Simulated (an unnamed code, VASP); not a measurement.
## BN in VASP and in the unnamed code

```
B N
1.0
     0.00000    1.77186    1.77186
     1.77186    0.00000    1.77186
     1.77186    1.77186    0.00000
B N
1 1
Direct
  0.00000 0.00000 0.00000
  0.25000 0.25000 0.25000
```

Alike in both runs: task single point; functional LDA; k mesh 12 × 12 × 12; occupations gaussian, width 0.02 eV; no spin polarisation.

|  | VASP | unnamed code |
| --- | --- | --- |
| version | VASP 6.6.1 | unnamed code |
| potentials or method | VASP PAW LDA potentials, release 64 (B, N), cutoff 600 eV | scalar-relativistic, plane waves, PAW |
| valence electrons in the cell | 8 | 8 |

|  | VASP | unnamed code | unnamed code less VASP |
| --- | --- | --- | --- |
| gap on the k mesh at the Fermi level (eV) | 4.41 | 4.43 | +0.013 |
| least direct gap on the mesh (eV) | 8.97 | 8.97 | +0.008 |
| pressure (GPa) | 14.1 | 12.9 | -1.17 |

LDA's correlation is that of Perdew and Zunger in VASP and of Perdew and Wang (1992) in the unnamed code.

Time and hardware:

|  | VASP | unnamed code |
| --- | --- | --- |
| wall time | not given | 0.54 s |
| run on | 1 core | 4 threads |
| processor | Intel Xeon Platinum 8375C (Ice Lake) | Arm Neoverse V1 |
| launch command | `mpirun -np 1 vasp_std > vasp.out` | `dft run input.yaml --threads 4 --pin off --max-ram 10240MiB --backend cpu --events-out ev --progress --plain --runs-dir out` |

Each run was timed once on a host shared with other jobs, which can slow it. A run may also have computed things that aren't shown. The unnamed code was a development build.
